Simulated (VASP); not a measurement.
# PbF2 (Fm-3m) in VASP: notebook

The runs below take PbF2 through elastic constants, with PBEsol.

Everything below comes from runs of VASP 6.6.1. Logs are shortened: lines on timing, memory, paths and dates and some standing lists are left out, and cuts for length are marked.

### 1 The cell of the first run

Symmetry: Fm-3m, No. 225, cubic system. Conventional cell: a = 5.808 Å, b = 5.808 Å, c = 5.808 Å, α = 90.00°, β = 90.00°, γ = 90.00°. Pb (site symmetry m-3m) has 8 F at 2.51 Å within 3.3 Å. F (site symmetry -43m) has 4 Pb at 2.51 Å and 6 F at 2.90 Å within 3.3 Å.

### 2 Elastic constants, PBEsol

Contents of INCAR:

```
SYSTEM = PbF2
PREC = Accurate
ENCUT = 600
EDIFF = 1E-8
ISMEAR = 0
SIGMA = 0.01
LREAL = .FALSE.
LASPH = .TRUE.
NELM = 60
ALGO = Normal
ISIF = 3
LWAVE = .FALSE.
LCHARG = .TRUE.
GGA = PS
NBANDS = 21
IBRION = 6
NFREE = 2
POTIM = 0.015
NSW = 1
```

Contents of KPOINTS:

```
Automatic mesh
0
G
  6 6 6
  0 0 0
```

Contents of POSCAR:

```
PbF2
1.0
    0.0000000000      2.9037536273      2.9037536273
    2.9037536273      0.0000000000      2.9037536273
    2.9037536273      2.9037536273      0.0000000000
Pb F
1 2
Direct
    0.0000000000      0.0000000000      0.0000000000
    0.2500000000      0.2500000000      0.2500000000
    0.7500000000      0.7500000000      0.7500000000
```

Potentials or basis: VASP PAW PBE potentials, release 64 (Pb_d, F).

Started as:

```console
$ cat potpaw_PBE.64/Pb_d/POTCAR potpaw_PBE.64/F/POTCAR > POTCAR
$ mpirun -np 1 vasp_std > vasp.out
```

OUTCAR:

```text
SYSTEM = PbF2
   PREC = Accurate
   ENCUT = 600
   EDIFF = 1E-8
   ISMEAR = 0
   LREAL = .FALSE.
   LASPH = .TRUE.
   NELM = 60
   ISIF = 3
   GGA = PS
   IBRION = 6
   NFREE = 2
   POTIM = 0.015
   NSW = 1

 ion  position               nearest neighbor table
   1  0.000  0.000  0.000-   3 2.51   3 2.51   3 2.51   2 2.51   3 2.51   2 2.51   2 2.51   2 2.51

   2  0.250  0.250  0.250-   1 2.51   1 2.51   1 2.51   1 2.51
   3  0.750  0.750  0.750-   1 2.51   1 2.51   1 2.51   1 2.51

  LATTYP: Found a face centered cubic cell.
 ALAT       =     5.8075072546

  Lattice vectors:

 A1 = (   0.0000000000,   2.9037536273,   2.9037536273)
 A2 = (   2.9037536273,   0.0000000000,   2.9037536273)
 A3 = (   2.9037536273,   2.9037536273,   0.0000000000)

Analysis of symmetry for initial positions (statically):
=====================================================================
 Subroutine PRICEL returns:
 Original cell was already a primitive cell.

 Routine SETGRP: Setting up the symmetry group for a
 face centered cubic supercell.

 Subroutine GETGRP returns: Found 48 space group operations
 (whereof 48 operations were pure point group operations)
 out of a pool of 48 trial point group operations.

The static configuration has the point symmetry O_h .

Analysis of symmetry for dynamics (positions and initial velocities):
=====================================================================
 Subroutine PRICEL returns:
 Original cell was already a primitive cell.

 Routine SETGRP: Setting up the symmetry group for a
 face centered cubic supercell.

 Subroutine GETGRP returns: Found 48 space group operations
 (whereof 48 operations were pure point group operations)
 out of a pool of 48 trial point group operations.

The dynamic configuration has the point symmetry O_h .

 Subroutine INISYM returns: Found 48 space group operations
 (whereof 48 operations are pure point group operations),
 and found     1 'primitive' translations

----------------------------------------------------------------------------------------

                                     Primitive cell

  volume of cell :      48.9677

  direct lattice vectors                    reciprocal lattice vectors
     0.000000000  2.903753627  2.903753627    -0.172190917  0.172190917  0.172190917
     2.903753627  0.000000000  2.903753627     0.172190917 -0.172190917  0.172190917
     2.903753627  2.903753627  0.000000000     0.172190917  0.172190917 -0.172190917

  length of vectors
     4.106527762  4.106527762  4.106527762     0.298243417  0.298243417  0.298243417

  position of ions in fractional coordinates (direct lattice)
     0.000000000  0.000000000  0.000000000
     0.250000000  0.250000000  0.250000000
     0.750000000  0.750000000  0.750000000

  ion indices of the primitive-cell ions
   primitive index   ion index
                 1           1
                 2           2
                 3           3

----------------------------------------------------------------------------------------

 KPOINTS: Automatic mesh

Automatic generation of k-mesh.
 Grid dimensions read from file:
 generate k-points for:    6    6    6

 Generating k-lattice:

  Cartesian coordinates                     Fractional coordinates (reciprocal lattice)
    -0.028698486  0.028698486  0.028698486     0.166666667  0.000000000  0.000000000
     0.028698486 -0.028698486  0.028698486     0.000000000  0.166666667  0.000000000
     0.028698486  0.028698486 -0.028698486     0.000000000  0.000000000  0.166666667

  Length of vectors
     0.049707236  0.049707236  0.049707236

  Shift w.r.t. Gamma in fractional coordinates (k-lattice)
     0.000000000  0.000000000  0.000000000

 Subroutine IBZKPT returns following result:
 ===========================================

 Found     16 irreducible k-points:

 Following reciprocal coordinates:
            Coordinates               Weight
  0.000000  0.000000  0.000000      1.000000
  0.166667  0.000000  0.000000      8.000000
  0.333333  0.000000  0.000000      8.000000
  0.500000  0.000000  0.000000      4.000000
  0.166667  0.166667  0.000000      6.000000
[... 55 lines left out ...]
   LHFCALC =     F    Hartree Fock is set to
   AEXX    =    0.0000 exact exchange contribution
   IVDW    =     0    specifies the selected vdW correction
   LEPSILON=     F    determine dielectric tensor
   LRPA    =     F    only Hartree local field effects (RPA)
 finite differences with symmetry
 non-spin polarized calculation
 Gauss-broadening in eV      SIGMA  =   0.01
  energy-cutoff  :      600.00
  volume of cell :       48.97
 maximum number of plane-waves:      1660
 NGX is ok and might be reduce to    36
   NGX = 17   NGY = 17   NGZ = 17

--------------------------------------- Ionic step        1  -------------------------------------------

 number of electron      28.0000001 magnetization

 Free energy of the ion-electron system (eV)
  ---------------------------------------------------
  ext. energy  EPLUGINS =         0.00000000
  ---------------------------------------------------
  free energy    TOTEN  =       -14.91077847 eV

  energy without entropy =      -14.91077847  energy(sigma->0) =      -14.91077847

------------------------ aborting loop because EDIFF is reached ----------------------------------------

  FORCE on cell =-STRESS in cart. coord.  units (eV):
  Direction    XX          YY          ZZ          XY          YZ          ZX
  --------------------------------------------------------------------------------------
  -------------------------------------------------------------------------------------
  Total        1.1483142      1.1483142      1.1483142      0.0000000     -0.0000000      0.0000000
  in kB       37.5718030     37.5718030     37.5718030      0.0000000     -0.0000000      0.0000000
  external PRESSURE =      37.5718030 kB  Pullay stress =       0.0000000 kB
[... 92 lines left out ...]
  FREE ENERGIE OF THE ION-ELECTRON SYSTEM (eV)
  ---------------------------------------------------
  free  energy   TOTEN  =       -14.8890705683 eV

  energy  without entropy=      -14.8890705683  energy(sigma->0) =      -14.88907057

 E-fermi :   2.8081     XC(G=0): -10.0600

 val. band max:        2.7236541997   @ k =  -0.3333  -0.8333  -0.5000
 cond. band min:       6.9710066332   @ k =   0.5000   0.5000   0.0000
 fundamental gap:      4.2473524335
 Fermi energy:         2.8081023221

 k-point     1 :       0.0000    0.0000    0.0000
  band No.  band energies     occupation
      1     -18.9225      2.00000
      2     -18.1292      2.00000
      3     -11.7742      2.00000
      4     -11.7742      2.00000
      5     -11.7627      2.00000
      6     -11.6665      2.00000
[... 565 lines left out ...]
     20      18.5369      0.00000
     21      19.6733      0.00000

 [... further k-points ...]

[... ionic steps 4 to 14 ...]

--------------------------------------- Ionic step       15  -------------------------------------------

 number of electron      28.0000003 magnetization

------------------------ aborting loop because EDIFF is reached ----------------------------------------
[... 69 lines left out ...]
--------------------------------------- Ionic step       17  -------------------------------------------

 number of electron      28.0000000 magnetization

 Free energy of the ion-electron system (eV)
  ---------------------------------------------------
  ext. energy  EPLUGINS =         0.00000000
  ---------------------------------------------------
  free energy    TOTEN  =       -14.91042482 eV

  energy without entropy =      -14.91042482  energy(sigma->0) =      -14.91042482

 E-fermi :   2.5655     XC(G=0):  -9.9796

 val. band max:        2.4986931527   @ k =  -0.3333   0.3333   0.1667
 cond. band min:       6.8047757293   @ k =   0.5000   0.5000   0.0000
 fundamental gap:      4.3060825766
 Fermi energy:         2.5655051627

 k-point     1 :       0.0000    0.0000    0.0000
  band No.  band energies     occupation
      1     -18.9876      2.00000
      2     -18.2276      2.00000
      3     -11.9419      2.00000
      4     -11.9415      2.00000
      5     -11.9414      2.00000
      6     -11.8455      2.00000
[... 565 lines left out ...]
     20      18.0789      0.00000
     21      18.5625      0.00000

 [... further k-points ...]

------------------------ aborting loop because EDIFF is reached ----------------------------------------

  FORCE on cell =-STRESS in cart. coord.  units (eV):
  Direction    XX          YY          ZZ          XY          YZ          ZX
  --------------------------------------------------------------------------------------
  -------------------------------------------------------------------------------------
  Total        1.1495727      1.1490196      1.1490196      0.0000000      0.0600622      0.0000000
  in kB       37.6129782     37.5948829     37.5948829      0.0000000      1.9651809      0.0000000
  external PRESSURE =      37.6009147 kB  Pullay stress =       0.0000000 kB
[... 18 lines left out ...]
  FREE ENERGIE OF THE ION-ELECTRON SYSTEM (eV)
  ---------------------------------------------------
  free  energy   TOTEN  =       -14.9104248182 eV

  energy  without entropy=      -14.9104248182  energy(sigma->0) =      -14.91042482

 INTERNAL STRAIN TENSORS FROM STRAINED CELLS
 ============================================

 INTERNAL STRAIN TENSOR FOR ION    1 for displacements in x,y,z  (eV/Angst):
          X           Y           Z          XY          YZ          ZX
  --------------------------------------------------------------------------------
  x    -0.00000    -0.00000     0.00000    -0.00000     0.00000     0.00000
  y     0.00000     0.00000     0.00000     0.00000     0.00000    -0.00000
  z     0.00000     0.00000     0.00000     0.00000    -0.00000     0.00000

 INTERNAL STRAIN TENSORS FROM DISPLACED ATOMS
 ============================================

 INTERNAL STRAIN TENSOR FOR ION    1 for displacements in x,y,z  (eV/Angst):
          X           Y           Z          XY          YZ          ZX
  --------------------------------------------------------------------------------
  x     0.00000     0.00000     0.00000     0.00000     0.00000     0.00000
  y     0.00000     0.00000     0.00000     0.00000     0.00000     0.00000
  z     0.00000     0.00000     0.00000     0.00000     0.00000     0.00000

 INTERNAL STRAIN TENSOR FOR ION    3 for displacements in x,y,z  (eV/Angst):
          X           Y           Z          XY          YZ          ZX
  --------------------------------------------------------------------------------
  x    -0.00000     0.00000     0.00000     0.00000     4.00256     0.00000
  y     0.00000    -0.00000     0.00000     0.00000     0.00000     4.00256
  z     0.00000     0.00000    -0.00000     4.00256     0.00000     0.00000

 Eigenvectors and eigenvalues of the dynamical matrix
 ----------------------------------------------------

   1 f  =    8.121587 THz    51.029433 2PiTHz  270.906968 cm-1    33.588168 meV
             X         Y         Z           dx          dy          dz
      0.000000  0.000000  0.000000    -0.000000   -0.000000    0.000000
      1.451877  1.451877  1.451877    -0.707077    0.006441   -0.000000
      4.355630  4.355630  4.355630     0.707077   -0.006441   -0.000000
[... 43 lines left out ...]
   9 f/i=    0.005315 THz     0.033397 2PiTHz    0.177298 cm-1     0.021982 meV
             X         Y         Z           dx          dy          dz
      0.000000  0.000000  0.000000     0.002565   -0.918257   -0.052479
      1.451877  1.451877  1.451877     0.000774   -0.277075   -0.015835
      4.355630  4.355630  4.355630     0.000774   -0.277075   -0.015835

--------------------------------------------------------------------------------------------------------

 ELASTIC MODULI CONTR FROM IONIC RELAXATION (kBar)
 Direction    XX          YY          ZZ          XY          YZ          ZX
 --------------------------------------------------------------------------------
 XX          -0.0000      0.0000     -0.0000      0.0000      0.0000     -0.0000
 YY           0.0000     -0.0000     -0.0000      0.0000     -0.0000      0.0000
 ZZ          -0.0000     -0.0000     -0.0000      0.0000      0.0000      0.0000
 XY           0.0000      0.0000      0.0000   -204.4648     -0.0000     -0.0000
 YZ           0.0000     -0.0000      0.0000     -0.0000   -204.4648      0.0000
 ZX          -0.0000      0.0000      0.0000     -0.0000      0.0000   -204.4648
 --------------------------------------------------------------------------------

 TOTAL ELASTIC MODULI (kBar)
 Direction    XX          YY          ZZ          XY          YZ          ZX
 --------------------------------------------------------------------------------
 XX        1245.9115    736.0431    736.0431     -0.0000      0.0000      0.0000
 YY         736.0431   1245.9115    736.0431     -0.0000     -0.0000      0.0000
 ZZ         736.0431    736.0431   1245.9115      0.0000     -0.0000      0.0000
 XY          -0.0000     -0.0000      0.0000    229.7673     -0.0000     -0.0000
 YZ           0.0000     -0.0000     -0.0000     -0.0000    229.7673      0.0000
 ZX           0.0000      0.0000      0.0000     -0.0000      0.0000    229.7673
 --------------------------------------------------------------------------------
```

It took 6.4 min on 1 thread of AMD EPYC 9R45 (Zen 5), shared host; peak memory 0.27 GiB.

What came out:

```yaml
Elastic_constants_C11_C12_C44: 128, 77, 23 GPa
Voigt_bulk_modulus: 94 GPa
Highest_phonon_frequency_at_Γ_LO-TO_splitting_left_out: 271 cm⁻¹
```

Phonon frequencies in cm⁻¹ (negative: imaginary):
```csv
q point,frequencies
"(0.000, 0.000, 0.000)",0 0 0 140 140 140 271 271 271
```

Elastic tensor in Voigt notation (GPa, in the Cartesian axes of the cell as first typed):
```
128  77  77   0   0   0
 77 128  77   0   0   0
 77  77 128   0   0   0
  0   0   0  23   0   0
  0   0   0   0  23   0
  0   0   0   0   0  23
```

Clamped-ion elastic tensor (GPa):
```
128  77  77   0   0   0
 77 128  77   0   0   0
 77  77 128   0   0   0
  0   0   0  43   0   0
  0   0   0   0  43   0
  0   0   0   0   0  43
```

Note on the elastic constants: the cell is under a pressure of 3.8 GPa, the mean of the first three numbers on OUTCAR's first "in kB" line. By convention, VASP's IBRION = 6 tables give the curvature of the energy in logarithmic strain, while the moduli and stability follow from the slopes of stress against strain. In a stressed cell the two differ by the pressure in the nine constants of the upper-left block (C11, C12, …, C33). So 3.8 GPa was added to those nine, and the others, such as C44, are unchanged. That makes C11 128 GPa in place of 125, and the Voigt bulk modulus 94 GPa in place of 91. The table in the OUTCAR excerpt is as VASP printed it.

Caveat: the cell is under stress, which shifts elastic constants; the PAW data sets were made with another functional, which shifts forces and pressure a little; spin-orbit coupling is left out, which moves the levels of the heavy elements.

### 3 Elastic constants, PBEsol

This run uses another cell than the first one, of 16.69 Å³/atom.

Contents of INCAR:

```
SYSTEM = PbF2
  PREC = Accurate
  ENCUT = 600
  EDIFF = 1E-8
  ISMEAR = 0
  SIGMA = 0.01
  LREAL = .False.
  LASPH = .True.
  NELM = 80
  ALGO = Normal
  ISIF = 3
  LWAVE = .False.
  LCHARG = .True.
  GGA = PS
  NBANDS = 21
  IBRION = 6
  NFREE = 2
  POTIM = 0.015
  NSW = 1
```

Contents of KPOINTS:

```
Automatic mesh
0
Gamma
  6 6 6
  0 0 0
```

Contents of POSCAR:

```
PbF2
1.0
    0.0000000000      2.9251799565      2.9251799565
    2.9251799565      0.0000000000      2.9251799565
    2.9251799565      2.9251799565      0.0000000000
Pb F
1 2
Direct
    0.0000000000      0.0000000000      0.0000000000
    0.2500000000      0.2500000000      0.2500000000
    0.7500000000      0.7500000000      0.7500000000
```

Potentials or basis: VASP PAW PBE potentials, release 64 (Pb_d, F).

Started as:

```console
$ cat potpaw_PBE.64/Pb_d/POTCAR potpaw_PBE.64/F/POTCAR > POTCAR
$ mpirun -np 1 vasp_std > vasp.out
```

OUTCAR:

```text
SYSTEM = PbF2
   PREC = Accurate
   ENCUT = 600
   EDIFF = 1E-8
   ISMEAR = 0
   LREAL = .False.
   LASPH = .True.
   NELM = 80
   ISIF = 3
   GGA = PS
   IBRION = 6
   NFREE = 2
   POTIM = 0.015
   NSW = 1

 ion  position               nearest neighbor table
   1  0.000  0.000  0.000-   3 2.53   3 2.53   2 2.53   3 2.53   2 2.53   2 2.53   3 2.53   2 2.53

[... 1615 lines left out ...]
      4.387770  4.387770  4.387770    -0.003703    0.639888   -0.300881
[... 43 lines left out ...]
   9 f/i=    0.004132 THz     0.025963 2PiTHz    0.137835 cm-1     0.017089 meV
             X         Y         Z           dx          dy          dz
      0.000000  0.000000  0.000000    -0.001227    0.038675    0.918872
      1.462590  1.462590  1.462590    -0.000371    0.011676    0.277402
      4.387770  4.387770  4.387770    -0.000371    0.011676    0.277402

--------------------------------------------------------------------------------------------------------

 ELASTIC MODULI CONTR FROM IONIC RELAXATION (kBar)
 Direction    XX          YY          ZZ          XY          YZ          ZX
 --------------------------------------------------------------------------------
 XX          -0.0000     -0.0000     -0.0000      0.0000      0.0000     -0.0000
 YY          -0.0000     -0.0000     -0.0000      0.0000      0.0000      0.0000
 ZZ          -0.0000     -0.0000     -0.0000      0.0000      0.0000     -0.0000
 XY           0.0000      0.0000      0.0000   -155.6328     -0.0000      0.0000
 YZ           0.0000      0.0000      0.0000     -0.0000   -155.6328      0.0000
 ZX          -0.0000      0.0000     -0.0000      0.0000      0.0000   -155.6328
 --------------------------------------------------------------------------------

 TOTAL ELASTIC MODULI (kBar)
 Direction    XX          YY          ZZ          XY          YZ          ZX
 --------------------------------------------------------------------------------
 XX        1182.0129    658.6501    658.6501      0.0000      0.0000     -0.0000
 YY         658.6501   1182.0129    658.6501     -0.0000      0.0000      0.0000
 ZZ         658.6501    658.6501   1182.0129      0.0000      0.0000     -0.0000
 XY           0.0000     -0.0000      0.0000    228.0550     -0.0000      0.0000
 YZ           0.0000      0.0000      0.0000     -0.0000    228.0550      0.0000
 ZX          -0.0000      0.0000     -0.0000      0.0000      0.0000    228.0550
 --------------------------------------------------------------------------------
```

stdout:

```text
POSCAR found type information on POSCAR PbF
 POSCAR found :  2 types and       3 ions
 scaLAPACK will be used
 -----------------------------------------------------------------------------
|                                                                             |
|                                                                             |
|     You enforced a specific xc type in the INCAR file but a different       |
|     I HOPE YOU KNOW WHAT YOU ARE DOING!                                     |
[... 32 lines left out ...]
 Finite differences progress:
 bond charge predicted
 Finite differences progress:
 bond charge predicted
 Finite differences progress:
 bond charge predicted
 Finite differences progress:
 bond charge predicted
 Finite differences progress:
 bond charge predicted
 Finite differences progress:
 bond charge predicted
 Finite differences progress:
```

Run time: 6.5 min. Hardware: 1 thread of AMD EPYC 9R45 (Zen 5), shared host; peak memory 0.27 GiB.

Results:

```yaml
Elastic_constants_C11_C12_C44: 120, 68, 23 GPa
Voigt_bulk_modulus: 85 GPa
Highest_phonon_frequency_at_Γ_LO-TO_splitting_left_out: 261 cm⁻¹
```

Phonon frequencies in cm⁻¹ (negative: imaginary):
| q point | frequencies |
| --- | --- |
| (0.000, 0.000, 0.000) | 0 0 0 127 127 127 261 261 261 |

Elastic tensor in Voigt notation (GPa, in the Cartesian axes of the cell as first typed):
```
120  68  68   0   0   0
 68 120  68   0   0   0
 68  68 120   0   0   0
  0   0   0  23   0   0
  0   0   0   0  23   0
  0   0   0   0   0  23
```

Clamped-ion elastic tensor (GPa):
```
120  68  68   0   0   0
 68 120  68   0   0   0
 68  68 120   0   0   0
  0   0   0  38   0   0
  0   0   0   0  38   0
  0   0   0   0   0  38
```

Note on the elastic constants: here the cell is under a pressure of 1.8 GPa, so 1.8 GPa was added to the nine constants of the upper-left block (C11, C12, …, C33). That makes C11 120 GPa in place of 118, and the Voigt bulk modulus 85 GPa in place of 83. The table in the OUTCAR excerpt is as VASP printed it.

Caveat: the cell is under stress, which shifts elastic constants; the PAW data sets were made with another functional, which shifts forces and pressure a little; spin-orbit coupling is left out, which moves the levels of the heavy elements.
